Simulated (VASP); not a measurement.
Wanted: the native input for a VASP 6.6.1 run.

```yaml
Task: single point
Functional: PBEsol
Potentials_or_basis: VASP PAW PBE potentials, release 64 (Ti_sv, Te)
Cutoff: 500 eV
k_mesh: 8 × 8 × 8
Occupations: fermi-dirac, width 0.05 eV
Spin: no spin polarisation
Dipole_correction: no
Further_INCAR_settings: ALGO = Normal; EDIFF = 1e-06; NBANDS = 16
```

The structure of TiTe lies in POSCAR:

```
TiTe
1.0
    0.0000000000      2.7823366370      2.7823366370
    2.7823366370      0.0000000000      2.7823366370
    2.7823366370      2.7823366370      0.0000000000
Ti Te
1 1
Direct
    0.5000000000      0.5000000000      0.5000000000
    0.0000000000      0.0000000000      0.0000000000
```

One way to write it, as run:

INCAR

```
PREC = Accurate ; ENCUT = 500
EDIFF = 1E-6 ; ISMEAR = -1
SIGMA = 0.05 ; LREAL = False
LASPH = True ; NELM = 120
ALGO = Normal ; ISIF = 2
LWAVE = False ; LCHARG = True
GGA = PS ; LELF = True
LVHAR = True ; NBANDS = 16
GGA_COMPAT = False
```

KPOINTS

```
regular mesh
0
Gamma
  8 8 8
```

Potentials or basis: VASP PAW PBE potentials, release 64 (Ti_sv, Te).

The run is started by

```sh
$ cat potpaw_PBE.64/Ti_sv/POTCAR potpaw_PBE.64/Te/POTCAR > POTCAR
$ mpirun -np 1 vasp_std > vasp.out
```

Results of the run:

```json
{
 "Pressure": "0.1 GPa",
 "Band gap on the k mesh": "zero (band 9 reaches 10.11 eV, above the bottom of band 10 at 8.90 eV)"
}
```

Caveat: the PAW data sets were made with another functional, which shifts forces and pressure a little; spin-orbit coupling is left out, which moves the levels of the heavy elements.

It took 15 s on 1 thread of Intel(R) Xeon(R) Platinum 8488C (Sapphire Rapids), with other jobs on the host, peak memory 0.17 GiB.
